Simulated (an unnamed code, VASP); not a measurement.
**Two plane-wave programs on CuF**

File INCAR:

```
  PREC = Accurate
  ENCUT = 820
  EDIFF = 1E-6
  ISMEAR = 0
  SIGMA = 0.1
  LREAL = False
  LASPH = True
  NELM = 200
  ALGO = Normal
  ISIF = 2
  LWAVE = False
  LCHARG = True
  ISPIN = 2
  MAGMOM = 1 0
  LORBIT = 11
  LMAXMIX = 4
  GGA = PE
  LELF = True
  LVHAR = True
  NBANDS = 24
  GGA_COMPAT = False
```

File KPOINTS:

```
regular mesh
0
Gamma
  8 8 8
```

Contents of POSCAR:

```
CuF
1.0
    0.0000000000      2.1918745230      2.3393651451
    2.0607717478      0.0000000000      2.3393651451
    2.0607717478      2.1918745230      0.0000000000
Cu F
1 1
Direct
    0.0000000000      0.0000000000      0.0000000000
    0.5000000000      0.5000000000      0.5000000000
```

Input for the unnamed code:

```yaml
crystal:
  lattice:
    - [0.0, 2.191874523, 2.3393651451]
    - [2.0607717478, 0.0, 2.3393651451]
    - [2.0607717478, 2.191874523, 0.0]
  atoms:
    - { symbol: Cu, position: [0.0, 0.0, 0.0], spin: 1.0 }
    - { symbol: F, position: [0.5, 0.5, 0.5] }
basis:
  ecutwfc: 420
kpoints:
  mp_grid: { grid: [8, 8, 8] }
hamiltonian:
  xc: pbe
scf:
  occupations: { method: gaussian, width: 0.1 }
  lower_state_search: "off"
output:
  forces: true
  stress: true
  eigenvalues: true
  populations: true
magnetization:
  spin_polarized: true
```

Alike in both runs: task single point; functional PBE; k mesh 8 × 8 × 8; occupations gaussian, width 0.1 eV; collinear spin.

|  | VASP | unnamed code |
| --- | --- | --- |
| version | VASP 6.6.1 | unnamed code |
| potentials or method | VASP PAW PBE potentials, release 64 (Cu_sv_GW, F) | scalar-relativistic, plane waves, PAW |
| plane-wave cutoff (eV) | 820 | 420 |
| valence electrons in the cell | 26 | 26 |

The unnamed code gave:

| Quantity | Value |
| --- | --- |
| gap on the k mesh at the Fermi level (eV) | none |
| pressure (GPa) | 16.5 |
| traceless stress, the component that is largest in VASP (GPa) | -2.23 |
| net moment per atom (μB) | 0.00 |

**Question.** Which values does VASP return?

**Answer.** gap on the k mesh at the Fermi level (eV): none; pressure (GPa): 15.5; traceless stress, the component that is largest in VASP (GPa): -2.33; net moment per atom (μB): 0.00.

A gap of «none» marks a metal or a gap that the smearing closes. The unnamed code's warnings: seeded moment not kept.

Time and hardware:

- unnamed code: 7.6 s of wall time on 1 thread of an Arm Neoverse V2, started by `dft run input.yaml --threads 1 --pin off --max-ram 2560MiB --backend cpu --events-out ev --progress --plain --runs-dir out`.

Each time is that of a single run on a host shared with other jobs, which can slow it. A time includes anything else that the run computed. The unnamed code was a development build.
